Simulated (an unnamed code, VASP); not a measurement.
## One calculation of CsCl, two programs

```xyz
2
Lattice="4.1288 0.0000 0.0000 0.0000 4.1288 0.0000 0.0000 0.0000 4.1288" Properties=species:S:1:pos:R:3 pbc="T T T"
Cs    0.0000    0.0000    0.0000
Cl    2.0644    2.0644    2.0644
```

Alike in both runs: task single point; functional HSE06; k mesh 4 × 4 × 4; occupations fermi-dirac, width 0.05 eV; no spin polarisation.

|  | VASP | unnamed code |
| --- | --- | --- |
| version | VASP 6.6.1 | unnamed-code development build |
| potentials or method | VASP PAW PBE potentials, release 64 (Cs_sv, Cl), cutoff 400 eV | plane waves, all-electron PAW datasets generated for the crystal |

The unnamed code gave:

```
gap on the k mesh at the Fermi level (eV) : 6.57
```

Question: Which values does VASP return?

Answer: gap on the k mesh at the Fermi level (eV): 6.56.

The unnamed code ran all-electron here, and VASP with PAW potentials.

Neither program's run includes spin-orbit coupling.

Launch command: `mpirun -np 1 vasp_std > vasp.out`.
